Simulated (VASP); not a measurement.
# Zr2In3 (Pm-3m) in VASP: single point with PBE

Aim: the single point of Zr2In3 with PBE.

All numbers are computed with VASP 6.6.1; they aren't measurements. Logs are shortened: lines on timing, memory, paths and dates and some standing lists are left out, and cuts for length are marked.

### 1 The cell of the first run

It takes space group Pm-3m (No. 221, cubic). Conventional cell: a = 6.548 Å, b = 6.548 Å, c = 6.548 Å, α = 90.00°, β = 90.00°, γ = 90.00°. Zr (site symmetry m-3m) has 6 Zr at 3.27 Å within 4.3 Å. Within 4.3 Å of Zr (site symmetry 4/mmm) lie 2 Zr at 3.27 Å and 8 In at 3.51 Å. In (site symmetry 4mm) has 5 In at 2.51 to 2.85 Å within 3.3 Å.

The cell was generated, and may not be a known phase.

### 2 Single point, PBE

Input file INCAR:

```
PREC     = Accurate       # precision mode
ENCUT    = 500            # plane-wave cutoff, eV
EDIFF    = 1E-6           # SCF threshold, eV
ISMEAR   = 0              # smearing method
SIGMA    = 0.2            # smearing width, eV
LREAL    = False          # projectors in reciprocal space
LASPH    = True           # aspherical terms in the spheres
NELM     = 120            # most SCF steps
ALGO     = Normal         # electronic algorithm
ISIF     = 2              # what is computed and relaxed
LWAVE    = False          # write WAVECAR
LCHARG   = False          # write CHGCAR
GGA      = PE             # functional
NBANDS   = 74             # bands
GGA_COMPAT= False
```

Input file KPOINTS:

```
Automatic mesh
0
Gamma
  3 3 3
```

Input file POSCAR:

```
Zr2In3
1.0
    6.5478425138      0.0000000000      0.0000000000
    0.0000000000      6.5478425138      0.0000000000
    0.0000000000      0.0000000000      6.5478425138
Zr In
4 6
Direct
    0.0000000000      0.0000000000      0.0000000000
    0.5000000000      0.0000000000      0.0000000000
    0.0000000000      0.5000000000      0.0000000000
    0.0000000000      0.0000000000      0.5000000000
    0.1917245526      0.5000000000      0.5000000000
    0.8082754474      0.5000000000      0.5000000000
    0.5000000000      0.1917245526      0.5000000000
    0.5000000000      0.8082754474      0.5000000000
    0.5000000000      0.5000000000      0.1917245526
    0.5000000000      0.5000000000      0.8082754474
```

Potentials or basis: VASP PAW PBE potentials, release 64 (Zr_sv, In_d).

The run is started by

```sh
$ cat potpaw_PBE.64/Zr_sv/POTCAR potpaw_PBE.64/In_d/POTCAR > POTCAR
$ mpirun -np 1 vasp_std > vasp.out
```

OUTCAR:

```text
PREC = Accurate
   ENCUT = 500
   EDIFF = 1E-6
   ISMEAR = 0
   LREAL = False
   LASPH = True
   NELM = 120
   ISIF = 2
   GGA = PE

 ion  position               nearest neighbor table
   1  0.000  0.000  0.000-   2 3.27   3 3.27   4 3.27   4 3.27   3 3.27   2 3.27
   2  0.500  0.000  0.000-   1 3.27   1 3.27   8 3.51   9 3.51  10 3.51   7 3.51   8 3.51   9 3.51
                            10 3.51   7 3.51
   3  0.000  0.500  0.000-   1 3.27   1 3.27   6 3.51   9 3.51  10 3.51   5 3.51   6 3.51   5 3.51
                             9 3.51  10 3.51
   4  0.000  0.000  0.500-   1 3.27   1 3.27   6 3.51   7 3.51   8 3.51   5 3.51   5 3.51   6 3.51
                             7 3.51   8 3.51
   5  0.192  0.500  0.500-   6 2.51   7 2.85   8 2.85   9 2.85  10 2.85   4 3.51   3 3.51   3 3.51
                             4 3.51
   6  0.808  0.500  0.500-   5 2.51   7 2.85   8 2.85   9 2.85  10 2.85   4 3.51   3 3.51   3 3.51
                             4 3.51
   7  0.500  0.192  0.500-   8 2.51   6 2.85   5 2.85   9 2.85  10 2.85   4 3.51   2 3.51   2 3.51
                             4 3.51
   8  0.500  0.808  0.500-   7 2.51   6 2.85   5 2.85   9 2.85  10 2.85   4 3.51   2 3.51   2 3.51
                             4 3.51
   9  0.500  0.500  0.192-  10 2.51   6 2.85   7 2.85   8 2.85   5 2.85   3 3.51   2 3.51   2 3.51
                             3 3.51
  10  0.500  0.500  0.808-   9 2.51   6 2.85   7 2.85   8 2.85   5 2.85   3 3.51   2 3.51   2 3.51
                             3 3.51

  LATTYP: Found a simple cubic cell.
 ALAT       =     6.5478425138

  Lattice vectors:

 A1 = (   6.5478425138,   0.0000000000,   0.0000000000)
 A2 = (   0.0000000000,   6.5478425138,   0.0000000000)
 A3 = (   0.0000000000,   0.0000000000,   6.5478425138)

Analysis of symmetry for initial positions (statically):
=====================================================================
 Subroutine PRICEL returns:
 Original cell was already a primitive cell.

 Routine SETGRP: Setting up the symmetry group for a
 simple cubic supercell.

 Subroutine GETGRP returns: Found 48 space group operations
 (whereof 48 operations were pure point group operations)
 out of a pool of 48 trial point group operations.

The static configuration has the point symmetry O_h .

Analysis of symmetry for dynamics (positions and initial velocities):
=====================================================================
 Subroutine PRICEL returns:
 Original cell was already a primitive cell.

 Routine SETGRP: Setting up the symmetry group for a
 simple cubic supercell.

 Subroutine GETGRP returns: Found 48 space group operations
 (whereof 48 operations were pure point group operations)
 out of a pool of 48 trial point group operations.

The dynamic configuration has the point symmetry O_h .

 Subroutine INISYM returns: Found 48 space group operations
 (whereof 48 operations are pure point group operations),
 and found     1 'primitive' translations

----------------------------------------------------------------------------------------

                                     Primitive cell

  volume of cell :     280.7338

  direct lattice vectors                    reciprocal lattice vectors
     6.547842514  0.000000000  0.000000000     0.152722060  0.000000000  0.000000000
     0.000000000  6.547842514  0.000000000     0.000000000  0.152722060  0.000000000
     0.000000000  0.000000000  6.547842514     0.000000000  0.000000000  0.152722060

  length of vectors
     6.547842514  6.547842514  6.547842514     0.152722060  0.152722060  0.152722060

  position of ions in fractional coordinates (direct lattice)
     0.000000000  0.000000000  0.000000000
     0.500000000  0.000000000  0.000000000
     0.000000000  0.500000000  0.000000000
     0.000000000  0.000000000  0.500000000
     0.191724553  0.500000000  0.500000000
     0.808275447  0.500000000  0.500000000
     0.500000000  0.191724553  0.500000000
     0.500000000  0.808275447  0.500000000
     0.500000000  0.500000000  0.191724553
     0.500000000  0.500000000  0.808275447

  ion indices of the primitive-cell ions
   primitive index   ion index
                 1           1
                 2           2
                 3           3
                 4           4
                 5           5
                 6           6
                 7           7
                 8           8
                 9           9
                10          10

----------------------------------------------------------------------------------------

 KPOINTS: Automatic mesh

Automatic generation of k-mesh.
 Grid dimensions read from file:
 generate k-points for:    3    3    3

 Generating k-lattice:

  Cartesian coordinates                     Fractional coordinates (reciprocal lattice)
     0.050907353  0.000000000  0.000000000     0.333333333  0.000000000  0.000000000
     0.000000000  0.050907353  0.000000000     0.000000000  0.333333333  0.000000000
     0.000000000  0.000000000  0.050907353     0.000000000  0.000000000  0.333333333

  Length of vectors
     0.050907353  0.050907353  0.050907353

  Shift w.r.t. Gamma in fractional coordinates (k-lattice)
     0.000000000  0.000000000  0.000000000

 Subroutine IBZKPT returns following result:
 ===========================================

 Found      4 irreducible k-points:

 Following reciprocal coordinates:
            Coordinates               Weight
  0.000000  0.000000  0.000000      1.000000
  0.333333  0.000000  0.000000      6.000000
  0.333333  0.333333  0.000000     12.000000
  0.333333  0.333333  0.333333      8.000000
   k-points           NKPTS =      4   k-points in BZ     NKDIM =      4   number of bands    NBANDS=     74
   number of dos      NEDOS =    301   number of ions     NIONS =     10
   total plane-waves  NPLWV = 110592
   dimension x,y,z NGX =    48 NGY =   48 NGZ =   48
   dimension x,y,z NGXF=    96 NGYF=   96 NGZF=   96
   ions per type =               4   6
   NGX,Y,Z   is equivalent  to a cutoff of  12.19, 12.19, 12.19 a.u.
   NGXF,Y,Z  is equivalent  to a cutoff of  24.37, 24.37, 24.37 a.u.
 SYSTEM =  unknown system
   PREC   = accura    normal or accurate (medium, high low for compatibility)
   ISTART =      0    job   : 0-new  1-cont  2-samecut
   ICHARG =      2    charge: 1-file 2-atom 10-const
   ISPIN  =      1    spin polarized calculation?
   LNONCOLLINEAR =      F non collinear calculations
   LSORBIT =      F    spin-orbit coupling
   LASPH  =      T    aspherical Exc in radial PAW
   ENCUT  =  500.0 eV  36.75 Ry    6.06 a.u.  11.94 11.94 11.94*2*pi/ulx,y,z
   NELM   =    120;   NELMIN=  2; NELMDL= -5     # of ELM steps
   EDIFF  = 0.1E-05   stopping-criterion for ELM
   LREAL  =      F    real-space projection
   EDIFFG = 0.1E-04   stopping-criterion for IOM
   NSW    =      0    number of steps for IOM
   IBRION =     -1    ionic relax: 0-MD 1-quasi-New 2-CG
   NFREE  =      0    steps in history (QN), initial steepest desc. (CG)
   ISIF   =      2    stress and relaxation
   ISYM   =      2    0-nonsym 1-usesym 2-fastsym
   POTIM  = 0.5000    time-step for ionic-motion
   TEBEG  =    0.0;   TEEND  =   0.0 temperature during run
   PSTRESS=    0.0 pullay stress
   NELECT =     126.0000    total number of electrons
   NUPDOWN=      -1.0000    fix difference up-down
   EMIN   =  10.00;   EMAX   =-10.00  energy-range for DOS
   EFERMI =   0.00;   METHOD = LEGACY
   ISMEAR =     0;   SIGMA  =   0.20  broadening in eV -4-tet -1-fermi 0-gaus
   EFERMI_NEDOS =   21; number of points for ismear=-14 and -15
   IALGO  =     38    algorithm
   IMIX   =      4    mixing-type and parameters
     AMIX     =   0.40;   BMIX     =  1.00
     AMIX_MAG =   1.60;   BMIX_MAG =  1.00
  volume/ion in A,a.u.               =      28.07       189.45
  Fermi-wavevector in a.u.,A,eV,Ry     =   1.253430  2.368639 21.375937  1.571087
  Thomas-Fermi vector in A             =   2.387283
   LORBIT       =      0    0 simple, 1 ext, 2 COOP (PROOUT), +10 PAW based schemes
   GGA     = PE    functional components
   LHFCALC =     F    Hartree Fock is set to
   AEXX    =    0.0000 exact exchange contribution
   IVDW    =     0    specifies the selected vdW correction
   LEPSILON=     F    determine dielectric tensor
   LRPA    =     F    only Hartree local field effects (RPA)
 non-spin polarized calculation
 Gauss-broadening in eV      SIGMA  =   0.20
  energy-cutoff  :      500.00
  volume of cell :      280.73
 maximum number of plane-waves:      7151
 NGX is ok and might be reduce to    48

 number of electron     125.9999947 magnetization

 Free energy of the ion-electron system (eV)
  ---------------------------------------------------
  ext. energy  EPLUGINS =         0.00000000
  ---------------------------------------------------
  free energy    TOTEN  =       -41.76933387 eV

  energy without entropy =      -41.55835652  energy(sigma->0) =      -41.66384520

 E-fermi :   6.9870     XC(G=0):  -9.9637

 val. band max:        6.8866531839   @ k =   0.3333   0.3333   0.0000
 cond. band min:       7.0559135944   @ k =   0.3333   0.3333   0.0000
 fundamental gap:      0.1692604105
 Fermi energy:         6.9870037419

 k-point     1 :       0.0000    0.0000    0.0000
  band No.  band energies     occupation
      1     -42.6826      2.00000
      2     -42.6805      2.00000
      3     -42.6805      2.00000
      4     -42.0837      2.00000
      5     -20.7461      2.00000
      6     -20.7461      2.00000
[... 66 lines left out ...]
     73       8.6968      0.00000
     74       8.7157      0.00000

 k-point     2 :       0.3333    0.0000    0.0000
  band No.  band energies     occupation
      1     -42.6821      2.00000
      2     -42.6807      2.00000
      3     -42.6805      2.00000
      4     -42.0841      2.00000
      5     -20.7457      2.00000
      6     -20.7449      2.00000
[... 66 lines left out ...]
     73       9.0740      0.00000
     74       9.1803      0.00000

 k-point     3 :       0.3333    0.3333    0.0000
  band No.  band energies     occupation
      1     -42.6816      2.00000
      2     -42.6807      2.00000
      3     -42.6806      2.00000
      4     -42.0845      2.00000
      5     -20.7476      2.00000
      6     -20.7443      2.00000
[... 66 lines left out ...]
     73       8.5157      0.00000
     74       8.6953      0.00000

 k-point     4 :       0.3333    0.3333    0.3333
  band No.  band energies     occupation
      1     -42.6812      2.00000
      2     -42.6807      2.00000
      3     -42.6807      2.00000
      4     -42.0849      2.00000
      5     -20.7478      2.00000
      6     -20.7473      2.00000
[... 66 lines left out ...]
     73       8.8210      0.00000
     74       8.8962      0.00000

------------------------ aborting loop because EDIFF is reached ----------------------------------------

  FORCE on cell =-STRESS in cart. coord.  units (eV):
  Direction    XX          YY          ZZ          XY          YZ          ZX
  --------------------------------------------------------------------------------------
  -------------------------------------------------------------------------------------
  Total        0.0635369      0.0635369      0.0635369     -0.0000000     -0.0000000     -0.0000000
  in kB        0.3626121      0.3626121      0.3626121     -0.0000000     -0.0000000     -0.0000000
  external PRESSURE =       0.3626121 kB  Pullay stress =       0.0000000 kB

 VOLUME and BASIS-vectors are now :
 -----------------------------------------------------------------------------
  energy-cutoff  :      500.00
  volume of cell :      280.73
      direct lattice vectors                 reciprocal lattice vectors
     6.547842514  0.000000000  0.000000000     0.152722060  0.000000000  0.000000000
     0.000000000  6.547842514  0.000000000     0.000000000  0.152722060  0.000000000
     0.000000000  0.000000000  6.547842514     0.000000000  0.000000000  0.152722060

 POSITION                                       TOTAL-FORCE (eV/Angst)
 -----------------------------------------------------------------------------------
      0.00000      0.00000      0.00000        -0.000000     -0.000000     -0.000000
      3.27392      0.00000      0.00000        -0.000000     -0.000000     -0.000000
      0.00000      3.27392      0.00000        -0.000000     -0.000000     -0.000000
      0.00000      0.00000      3.27392        -0.000000     -0.000000     -0.000000
      1.25538      3.27392      3.27392         0.010156     -0.000000     -0.000000
      5.29246      3.27392      3.27392        -0.010156     -0.000000     -0.000000
      3.27392      1.25538      3.27392        -0.000000      0.010156     -0.000000
      3.27392      5.29246      3.27392        -0.000000     -0.010156     -0.000000
      3.27392      3.27392      1.25538        -0.000000     -0.000000      0.010156
      3.27392      3.27392      5.29246         0.000000     -0.000000     -0.010156
 -----------------------------------------------------------------------------------
    total drift:                                0.000000      0.000000      0.000000

  FREE ENERGIE OF THE ION-ELECTRON SYSTEM (eV)
  ---------------------------------------------------
  free  energy   TOTEN  =       -41.7693338738 eV

  energy  without entropy=      -41.5583565215  energy(sigma->0) =      -41.66384520
```

Wall time 68 s (1 thread of Intel Xeon 8481C, shared host); peak memory 0.35 GiB.

What came out:

| Property | Result |
| --- | --- |
| Free energy | -41.7693 eV |
| Pressure | 0.0 GPa |
| Largest force | 0.010 eV/Å |
| Band gap on the k mesh | zero (bands 63 and 64 overlap by 0.26 eV) |

Forces on the atoms (eV/Å):
```
Zr   0.000  0.000  0.000
Zr   0.000  0.000  0.000
Zr   0.000  0.000  0.000
Zr   0.000  0.000  0.000
In   0.010  0.000  0.000
In  -0.010  0.000  0.000
In   0.000  0.010  0.000
In   0.000 -0.010  0.000
In   0.000  0.000  0.010
In   0.000  0.000 -0.010
```

Levels at points of the mesh, in eV from the Fermi level:
```csv
k point,band 61,band 62,band 63,band 64,band 65,band 66
"(0.00, 0.00, 0.00)",-0.43,-0.43,0.33,0.33,0.33,0.72
```

Caveat: spin-orbit coupling is left out, which moves the levels of the heavy elements.

The gap in the log of VASP goes by the Fermi energy; the results here count the filled bands.